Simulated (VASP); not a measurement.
Mg3Zn, 4 atoms in the cell. The typed cell holds 4 atoms: a = 4.189 Å, b = 4.334 Å, c = 4.304 Å, α = 87.14°, β = 86.61°, γ = 91.17°. 

| Item | Value |
| --- | --- |
| Program | VASP 6.6.1 |
| Task | single point |
| Functional | PBEsol |
| Potentials or basis | VASP PAW PBE potentials, release 64 (Mg, Zn) |
| Cutoff | 520 eV |
| k mesh | 4 × 4 × 4 |
| Occupations | fermi-dirac, width 0.1 eV |
| Spin | no spin polarisation |
| Dipole correction | no |
| Further INCAR settings | ALGO = Normal; EDIFF = 1e-06; NBANDS = 17 |

Potentials or basis: VASP PAW PBE potentials, release 64 (Mg, Zn).

Launch:

```console
$ cat potpaw_PBE.64/Mg/POTCAR potpaw_PBE.64/Zn/POTCAR > POTCAR
$ mpirun -np 1 vasp_std > vasp.out
```

Hardware: 1 thread of Intel Xeon 6975P-C, with other jobs on the host.

Task: How long does it take, and how much memory?

Result: Run time: 27 s on 1 thread of Intel Xeon 6975P-C, on a shared host, peak memory 0.2 GiB. Counts: scf iterations 12, k points 36.
